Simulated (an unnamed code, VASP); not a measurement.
# Two plane-wave programs on Be

Contents of INCAR:

```
PREC     = Accurate       # precision mode
ENCUT    = 600            # plane-wave cutoff, eV
EDIFF    = 1E-6           # SCF threshold, eV
ISMEAR   = 0              # smearing method
SIGMA    = 0.1            # smearing width, eV
LREAL    = False          # projectors in reciprocal space
LASPH    = True           # aspherical terms in the spheres
NELM     = 60             # most SCF steps
ALGO     = Fast           # electronic algorithm
ISIF     = 3              # what is computed and relaxed
LWAVE    = False          # write WAVECAR
LCHARG   = False          # write CHGCAR
GGA      = PE             # functional
IBRION   = 2              # ionic algorithm
NSW      = 90             # ionic steps
EDIFFG   = -0.04          # ionic threshold
```

File KPOINTS:

```
regular mesh
0
Gamma
  6 6 8
```

The input POSCAR:

```
Be
1.0
    2.6570885000      0.0000000000      0.0000000000
    0.0000000000      2.6570885000      0.0000000000
    0.0000000000      0.0000000000      2.3132743700
Be
1
Direct
    0.5000000000      0.5000000000      0.0000000000
```

Input for the unnamed code:

```yaml
crystal:
  lattice:
    - [2.6570885, 0.0, 0.0]
    - [0.0, 2.6570885, 0.0]
    - [0.0, 0.0, 2.31327437]
  atoms:
    - { symbol: Be, position: [0.5, 0.5, 0.0] }
basis:
  ecutwfc: 420
kpoints:
  mp_grid: { grid: [6, 6, 8] }
hamiltonian:
  xc: pbe
scf:
  occupations: { method: gaussian, width: 0.1 }
  lower_state_search: "off"
output:
  forces: true
  stress: true
  eigenvalues: true
relax:
  adjacent_minimum: "off"
  f_tol: 0.04
  max_steps: 70
  cell: { stress_tol: 0.4 }
```

Alike in both runs: task relaxation of cell and atoms; functional PBE; k mesh 6 × 6 × 8; occupations gaussian, width 0.1 eV; no spin polarisation.

```csv
,VASP,unnamed code
version,VASP 6.6.1,unnamed code
potentials or method,"VASP PAW PBE potentials, release 64 (Be), cutoff 600 eV","scalar-relativistic, plane waves, PAW"
valence electrons in the cell,2,2
```

The unnamed code gave:

| Property | Result |
| --- | --- |
| gap on the k mesh at the Fermi level, each at its own relaxed structure (eV) | none |
| relaxed volume (Å³/atom) | 10.35 |
| relaxed length of the cell vector where the two differ most in proportion (Å) | 2.252 |

**Question.** What did VASP give for the same quantities?

**Answer.** gap on the k mesh at the Fermi level, each at its own relaxed structure (eV): none; relaxed volume (Å³/atom): 10.36; relaxed length of the cell vector where the two differ most in proportion (Å): 2.253.

A gap of «none» marks a metal or a gap that the smearing closes.

The k mesh is coarse, so the values compare programs but aren't converged. Noted on VASP's run: the volume moved by over 15 %.

Run times:

- unnamed code: 2.9 s of wall time on 1 thread of an Intel Xeon Platinum 8488C (Sapphire Rapids), started by `dft run input.yaml --threads 1 --pin off --max-ram 2048MiB --backend cpu --events-out ev --progress --plain --runs-dir out`.

Each run was timed once on a host shared with other jobs, which can slow it. The unnamed code's time covers its whole relaxation, of 8 steps. The unnamed code was a development build.
